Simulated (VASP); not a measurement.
HfH:

```
Hf H
1.0
     0.02587    2.32319    2.28959
     2.19434    2.26713    0.08192
    -2.22190    4.47990   -2.14900
Hf H
2 2
Direct
  0.51110 0.52187 0.50138
  0.97647 0.97358 0.00758
  0.76409 0.77056 0.75308
  0.24834 0.23399 0.23796
```

```yaml
Program: VASP 6.6.1
Task: relaxation of cell and atoms
Functional: PBE
Potentials_or_basis: VASP PAW PBE potentials, release 64 (Hf_pv, H)
Cutoff: 600 eV
k_mesh: 8 × 8 × 8
Occupations: gaussian, width 0.2 eV
Spin: no spin polarisation
```

At the start: pressure 8.3 GPa; volume 11.11 Å³/atom.

Question: Where does the relaxation end?

Answer: Over 17 steps the energy falls by 47.2 meV/atom and the volume is 11.66 Å³/atom (+5.0 %); space group P1 (No. 1, to 0.1 Å) before, Fm-3m (No. 225, to 0.1 Å).

The path:
```
step  energy change (eV)  largest force (eV/Å)  pressure (GPa)  volume (Å³)
   1              0.0000                0.7988            8.32        44.44
   2             -0.1147                0.4321           -3.79        48.24
   3             -0.1187                0.4783           -2.09        47.61
   4             -0.1513                0.3501           -0.98        47.15
   5             -0.1613                0.2330            0.14        46.73
   6             -0.1713                0.1386            0.18        46.69
   7             -0.1783                0.1776            0.32        46.62
   8             -0.1821                0.1362           -0.41        46.85
   9             -0.1826                0.1179           -0.77        46.97
  10             -0.1856                0.1015            0.04        46.68
  11             -0.1861                0.1115            0.51        46.52
  12             -0.1879                0.0468            0.07        46.66
  13             -0.1880                0.0522           -0.03        46.70
  14             -0.1884                0.0301           -0.06        46.70
  15             -0.1886                0.0409           -0.08        46.71
  16             -0.1886                0.0304           -0.08        46.71
  17             -0.1887                0.0158            0.06        46.64
```

Final structure:
```
Hf H
1.0
     0.00016    2.26571    2.26710
     2.26709    2.26517    0.00021
    -2.27134    4.53456   -2.27242
Hf H
2 2
Direct
  0.50014 0.50000 0.49969
  0.99976 0.99971 0.99961
  0.74988 0.74929 0.75148
  0.25021 0.25099 0.24922
```

The PBE cell relaxation behind this (4 atoms in its input) took 41 min of wall time on one MPI rank of virtual AMD Turin. The command was `mpirun -np 1 vasp_std > vasp.out`. The host was shared with other jobs.
